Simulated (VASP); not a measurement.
A run of VASP 6.6.1 is set up as follows.

Contents of INCAR:

```
ALGO = Normal
EDIFF = 1E-6
ENCUT = 600
GGA = PE
GGA_COMPAT = F
ISIF = 2
ISMEAR = 0
LASPH = T
LCHARG = F
LREAL = F
LWAVE = F
NBANDS = 25
NELM = 120
PREC = Accurate
SIGMA = 0.05
```

KPOINTS

```
k-points
0
Gamma
  6 6 6
```

The input POSCAR:

```
SiO2
1.0
   -2.5133692696      2.5133692696      3.6893906705
    2.5133692696     -2.5133692696      3.6893906705
    2.5133692696      2.5133692696     -3.6893906705
Si O
2 4
Direct
   -0.0141229182      0.0551536322      0.0123035826
    0.7711450328      0.2522044697      0.5263920079
    0.9691745161      0.6128309302      0.8417326588
    0.3862379270      0.2178711137      0.3469381621
    0.8425474741      0.1562877988      0.2122897937
    0.7950179681     -0.0443479445      0.5603437948
```

Potentials or basis: VASP PAW PBE potentials, release 64 (Si, O).

Command:

```bash
$ cat potpaw_PBE.64/Si/POTCAR potpaw_PBE.64/O/POTCAR > POTCAR
$ mpirun -np 1 vasp_std > vasp.out
```

Q: What does it give for the largest force?

A: 11.915 eV/Å.

Q: What does it give for the band gap on the k mesh?

A: 4.06 eV (least direct gap 4.10 eV).

Forces in eV/Å, atoms in the order of the input:
```
Si  -10.634   3.588   4.001
Si   -0.342  -3.418   0.081
O     3.356   0.446   1.780
O    -0.502  -2.303   0.107
O     6.110  -1.879  -5.189
O     2.012   3.567  -0.779
```

Caveat: the cell differs from its parent crystal (atoms moved at random); forces of over 1 eV/Å act on the atoms, so gaps and moduli don't describe the material at rest. A k mesh can miss the band edges.

Run time: the PBE single point behind this (6 atoms in its input) took 3.7 min (wall time) on one MPI rank of virtual AMD Turin. The host was shared with other jobs, which can slow a run.
